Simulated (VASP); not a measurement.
Crystal: BaO.

```
Ba O
1.0
     0.00000    2.77194    2.77194
     2.77194    0.00000    2.77194
     2.77194    2.77194    0.00000
Ba O
1 1
Direct
  0.00000 0.00000 0.00000
  0.50000 0.50000 0.50000
```

Program: VASP 6.6.1. Alike in all runs: task single point; no spin polarisation; cell as given; smearing gaussian 0.01 eV. Hardware: 1 thread of AMD EPYC 7R43 64-Core Processor (Zen 3), with other jobs on the host.

**Question.** Order these runs on this cell by their wall time, lowest first.
A. level PBE; potentials or basis VASP PAW PBE potentials, release 64 (Ba_sv, O); k mesh 8 × 8 × 8; cutoff (eV) 600
B. level r2SCAN; potentials or basis VASP PAW PBE potentials, release 64 (Ba_sv, O); k mesh 4 × 4 × 4; cutoff (eV) 660
C. level LDA; potentials or basis VASP PAW LDA potentials, release 64 (Ba_sv, O); k mesh 4 × 4 × 4; cutoff (eV) 600

**Answer.** C (5.1 s), A (16 s), B (49 s).

Caveats: some runs use coarse meshes.
